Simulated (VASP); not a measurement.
# ZnO (Cmc2_1) in VASP: single point with PBEsol

Aim: the single point of ZnO with PBEsol.

Everything below comes from runs of VASP 6.6.1. Logs are shortened: lines on timing, memory, paths and dates and some standing lists are left out, and cuts for length are marked.

## Step 1: The cell of the first run

The structure is orthorhombic, space group Cmc2_1 (No. 36). Conventional cell: a = 3.263 Å, b = 5.570 Å, c = 5.201 Å, α = 90.00°, β = 90.00°, γ = 90.00°. Within 2.6 Å of Zn (site symmetry m) lie 4 O at 1.97 to 1.98 Å. Within 2.6 Å of O (site symmetry m) lie 4 Zn at 1.97 to 1.98 Å.

## Step 2: Single point, PBEsol, non-collinear spin, zero start, spin-orbit coupling

The input, INCAR:

```
SYSTEM = ZnO
  PREC = Accurate
  ENCUT = 600
  EDIFF = 1E-6
  ISMEAR = 0
  SIGMA = 0.01
  LREAL = .FALSE.
  LASPH = .TRUE.
  NELM = 200
  ALGO = Normal
  ISIF = 2
  LWAVE = .FALSE.
  LCHARG = .FALSE.
  MAGMOM = 0 0 0 0 0 0 0 0 0 0 0 0
  LORBIT = 11
  LSORBIT = .TRUE.
  GGA_COMPAT = .FALSE.
  LORBMOM = .TRUE.
  GGA = PS
  NBANDS = 50
```

The input, KPOINTS:

```
regular mesh
0
G
  8 8 6
  0 0 0
```

The input, POSCAR:

```
ZnO
1.0
    3.2632187972      0.0000000000      0.0000000000
   -1.6316093986      2.7851493669      0.0000000000
    0.0000000000      0.0000000000      5.2009020606
Zn O
2 2
Direct
    0.3324871450      0.6649742901      0.0007802118
    0.6675128550      0.3350257099      0.5007802118
    0.3317133270      0.6634266539      0.3812197882
    0.6682866730      0.3365733461      0.8812197882
```

Potentials or basis: VASP PAW PBE potentials, release 64 (Zn, O).

Launch:

```console
> cat potpaw_PBE.64/Zn/POTCAR potpaw_PBE.64/O/POTCAR > POTCAR
> mpirun -np 1 vasp_ncl > vasp.out
```

OUTCAR:

```text
SYSTEM = ZnO
   PREC = Accurate
   ENCUT = 600
   EDIFF = 1E-6
   ISMEAR = 0
   LREAL = .FALSE.
   LASPH = .TRUE.
   NELM = 200
   ISIF = 2
   LORBIT = 11
   LSORBIT = .TRUE.
   GGA = PS

 ion  position               nearest neighbor table
   1  0.332  0.665  0.001-   4 1.97   4 1.97   4 1.97   3 1.98
   2  0.668  0.335  0.501-   3 1.97   3 1.97   3 1.97   4 1.98
   3  0.332  0.663  0.381-   2 1.97   2 1.97   2 1.97   1 1.98
   4  0.668  0.337  0.881-   1 1.97   1 1.97   1 1.97   2 1.98

  Warning from LATTYP: Monoclinic adjustment (A1->A3, A2->A1, A3->A2)!
  LATTYP: Found a base centered orthorhombic cell.
 ALAT       =     3.2632187972
 B/A-ratio  =     1.7069951726
 C/A-ratio  =     1.5937950790

  Lattice vectors:

 A1 = (   1.6316093986,  -2.7851493669,   0.0000000000)
 A2 = (   1.6316093986,   2.7851493669,   0.0000000000)
 A3 = (   0.0000000000,   0.0000000000,   5.2009020606)

Analysis of symmetry for initial positions (statically):
=====================================================================
 Subroutine PRICEL returns:
 Original cell was already a primitive cell.

 Routine SETGRP: Setting up the symmetry group for a
 base centered orthorhombic supercell.

 Subroutine GETGRP returns: Found  4 space group operations
 (whereof  2 operations were pure point group operations)
 out of a pool of  8 trial point group operations.

The static configuration has the point symmetry C_1h.
 The point group associated with its full space group is C_2v.

Analysis of symmetry for dynamics (positions and initial velocities):
=====================================================================
 Subroutine PRICEL returns:
 Original cell was already a primitive cell.

 Routine SETGRP: Setting up the symmetry group for a
 base centered orthorhombic supercell.

 Subroutine GETGRP returns: Found  4 space group operations
 (whereof  2 operations were pure point group operations)
 out of a pool of  8 trial point group operations.

The dynamic configuration has the point symmetry C_1h.
 The point group associated with its full space group is C_2v.

Analysis of structural, dynamic, and magnetic symmetry:
=====================================================================
 Subroutine PRICEL returns:
 Original cell was already a primitive cell.

 Routine SETGRP: Setting up the symmetry group for a
 base centered orthorhombic supercell.

 Subroutine GETGRP returns: Found  4 space group operations
 (whereof  2 operations were pure point group operations)
 out of a pool of  8 trial point group operations.

The overall configuration has the point symmetry C_1h.
 The point group associated with its full space group is C_2v.

 Subroutine INISYM returns: Found  4 space group operations
 (whereof  2 operations are pure point group operations),
 and found     1 'primitive' translations

----------------------------------------------------------------------------------------

                                     Primitive cell

  volume of cell :      47.2687

  direct lattice vectors                    reciprocal lattice vectors
     3.263218797  0.000000000  0.000000000     0.306445894  0.179523585  0.000000000
    -1.631609399  2.785149367  0.000000000     0.000000000  0.359047171  0.000000000
     0.000000000  0.000000000  5.200902061     0.000000000  0.000000000  0.192274338

  length of vectors
     3.263218797  3.227879525  5.200902061     0.355158842  0.359047171  0.192274338

  position of ions in fractional coordinates (direct lattice)
     0.332487145  0.664974290  0.000780212
     0.667512855  0.335025710  0.500780212
     0.331713327  0.663426654  0.381219788
     0.668286673  0.336573346  0.881219788

  ion indices of the primitive-cell ions
   primitive index   ion index
                 1           1
                 2           2
                 3           3
                 4           4

[... 117 lines left out ...]
  ext. energy  EPLUGINS =         0.00000000
  ---------------------------------------------------
  free energy    TOTEN  =       -19.42125876 eV

  energy without entropy =      -19.42125876  energy(sigma->0) =      -19.42125876

 E-fermi :   1.1814     XC(G=0): -11.2230

 val. band max:        1.1385441656   @ k =   0.0000   0.0000   0.0000
 cond. band min:       1.8043694999   @ k =   0.0000   0.0000   0.0000
 fundamental gap:      0.6658253343
 Fermi energy:         1.1814243078

 k-point     1 :       0.0000    0.0000    0.0000
  band No.  band energies     occupation
      1     -16.9867      1.00000
      2     -16.9867      1.00000
      3     -16.2291      1.00000
      4     -16.2291      1.00000
      5      -4.7159      1.00000
      6      -4.7159      1.00000
[... 1213 lines left out ...]
     47      14.0776      0.00000
     48      14.1057      0.00000

 [... further k-points ...]

 [bands above 48 left out]

------------------------ aborting loop because EDIFF is reached ----------------------------------------

  FORCE on cell =-STRESS in cart. coord.  units (eV):
  Direction    XX          YY          ZZ          XY          YZ          ZX
  --------------------------------------------------------------------------------------
  -------------------------------------------------------------------------------------
  Total       -0.1362000      0.2023138      0.2007014      0.0000000      0.0000000      0.0000000
  in kB       -4.6165168      6.8574510      6.8027990      0.0000000      0.0000000      0.0000000
  external PRESSURE =       3.0145778 kB  Pullay stress =       0.0000000 kB

 VOLUME and BASIS-vectors are now :
 -----------------------------------------------------------------------------
  energy-cutoff  :      600.00
  volume of cell :       47.27
      direct lattice vectors                 reciprocal lattice vectors
     3.263218797  0.000000000  0.000000000     0.306445894  0.179523585  0.000000000
    -1.631609399  2.785149367  0.000000000     0.000000000  0.359047171  0.000000000
     0.000000000  0.000000000  5.200902061     0.000000000  0.000000000  0.192274338

 POSITION                                       TOTAL-FORCE (eV/Angst)
 -----------------------------------------------------------------------------------
     -0.00000      1.85205      0.00406         0.000000     -0.002622      0.001861
      1.63161      0.93310      2.60451         0.000000      0.002622      0.001861
      0.00000      1.84774      1.98269         0.000000     -0.003173     -0.001861
      1.63161      0.93741      4.58314         0.000000      0.003173     -0.001861
 -----------------------------------------------------------------------------------
    total drift:                               -0.000000      0.000000     -0.000891

  FREE ENERGIE OF THE ION-ELECTRON SYSTEM (eV)
  ---------------------------------------------------
  free  energy   TOTEN  =       -19.4212587555 eV

  energy  without entropy=      -19.4212587555  energy(sigma->0) =      -19.42125876

 orbital moment (x)

 # of ion     p       d       tot
 ----------------------------------------
  1         0.000   0.000   0.000
  2        -0.000  -0.000  -0.000
  3         0.000   0.000   0.000
  4        -0.000   0.000  -0.000
 ----------------------------------------
            0.000   0.000   0.000

 orbital moment (y)

 # of ion     p       d       tot
 ----------------------------------------
  1         0.000   0.000   0.000
  2         0.000   0.000   0.000
  3        -0.000   0.000  -0.000
  4         0.000   0.000   0.000
 ----------------------------------------
            0.000   0.000   0.000

 orbital moment (z)

 # of ion     p       d       tot
 ----------------------------------------
  1         0.000   0.000   0.000
  2         0.000   0.000   0.000
  3         0.000   0.000   0.000
  4        -0.000   0.000  -0.000
 ----------------------------------------
            0.000   0.000   0.000

 Spin-Orbit-Coupling matrix elements

 Ion:    1  E_soc:     -0.0078058
 l=   1
     0.0000000    -0.0003573    -0.0003636
    -0.0003573     0.0000000    -0.0003588
    -0.0003636    -0.0003588     0.0000000
 l=   2
     0.0000000    -0.0001856     0.0000000    -0.0001857    -0.0007623
    -0.0001856     0.0000000    -0.0005690    -0.0001806    -0.0001858
     0.0000000    -0.0005690     0.0000000    -0.0005687     0.0000000
    -0.0001857    -0.0001806    -0.0005687     0.0000000    -0.0001857
    -0.0007623    -0.0001858     0.0000000    -0.0001857     0.0000000
 l=   3
     0.0000000     0.0000000     0.0000000     0.0000000     0.0000000     0.0000000     0.0000000
     0.0000000     0.0000000     0.0000000     0.0000000     0.0000000     0.0000000     0.0000000
     0.0000000     0.0000000     0.0000000     0.0000000     0.0000000     0.0000000     0.0000000
     0.0000000     0.0000000     0.0000000     0.0000000     0.0000000     0.0000000     0.0000000
[... 49 lines left out ...]
 l=   2
     0.0000000     0.0000000     0.0000000     0.0000000     0.0000000
     0.0000000     0.0000000     0.0000000     0.0000000     0.0000000
     0.0000000     0.0000000     0.0000000     0.0000000     0.0000000
     0.0000000     0.0000000     0.0000000     0.0000000     0.0000000
     0.0000000     0.0000000     0.0000000     0.0000000     0.0000000
 l=   3
     0.0000000     0.0000000     0.0000000     0.0000000     0.0000000     0.0000000     0.0000000
     0.0000000     0.0000000     0.0000000     0.0000000     0.0000000     0.0000000     0.0000000
     0.0000000     0.0000000     0.0000000     0.0000000     0.0000000     0.0000000     0.0000000
     0.0000000     0.0000000     0.0000000     0.0000000     0.0000000     0.0000000     0.0000000
     0.0000000     0.0000000     0.0000000     0.0000000     0.0000000     0.0000000     0.0000000
     0.0000000     0.0000000     0.0000000     0.0000000     0.0000000     0.0000000     0.0000000
     0.0000000     0.0000000     0.0000000     0.0000000     0.0000000     0.0000000     0.0000000

 total charge

# of ion       s       p       d       tot
------------------------------------------
    1        0.464   0.501   9.906  10.871
    2        0.464   0.501   9.906  10.871
    3        1.541   3.443   0.000   4.983
    4        1.541   3.443   0.000   4.983
--------------------------------------------------
tot          4.010   7.887  19.811  31.708

 magnetization (x)

# of ion       s       p       d       tot
------------------------------------------
    1        0.000   0.000   0.000   0.000
    2       -0.000  -0.000  -0.000  -0.000
    3        0.000  -0.000   0.000  -0.000
    4       -0.000   0.000   0.000   0.000
--------------------------------------------------
tot          0.000   0.000   0.000   0.000

 magnetization (y)

# of ion       s       p       d       tot
------------------------------------------
    1        0.000   0.000   0.000   0.000
    2        0.000   0.000   0.000   0.000
    3        0.000   0.000   0.000   0.000
    4        0.000   0.000   0.000   0.000
--------------------------------------------------
tot          0.000   0.000   0.000   0.000

 magnetization (z)

# of ion       s       p       d       tot
------------------------------------------
    1        0.000   0.000   0.000   0.000
    2        0.000   0.000   0.000   0.000
    3        0.000   0.000   0.000   0.000
    4        0.000   0.000   0.000   0.000
--------------------------------------------------
tot          0.000   0.000   0.000   0.000
```

It took 8.3 min on 1 thread of AMD EPYC 9R45 (Zen 5), shared host; peak memory 0.59 GiB.

What came out:

```yaml
Free_energy: -19.4213 eV
Pressure: 0.3 GPa
Largest_force: 0.004 eV/Å
Net_moment: 0.00 μB per cell
Valence_electrons_inside_the_program's_atomic_spheres: Zn 10.87; O 4.98
```

Forces on the atoms (eV/Å):
```
Zn   0.000 -0.003  0.002
Zn   0.000  0.003  0.002
O    0.000 -0.003 -0.002
O    0.000  0.003 -0.002
```

Moments on the atoms (μB; x, y, z):
```
Zn  0.00 0.00 0.00
Zn  0.00 0.00 0.00
O   0.00 0.00 0.00
O   0.00 0.00 0.00
```

Caveat: the PAW data sets were made with another functional, which shifts forces and pressure a little.
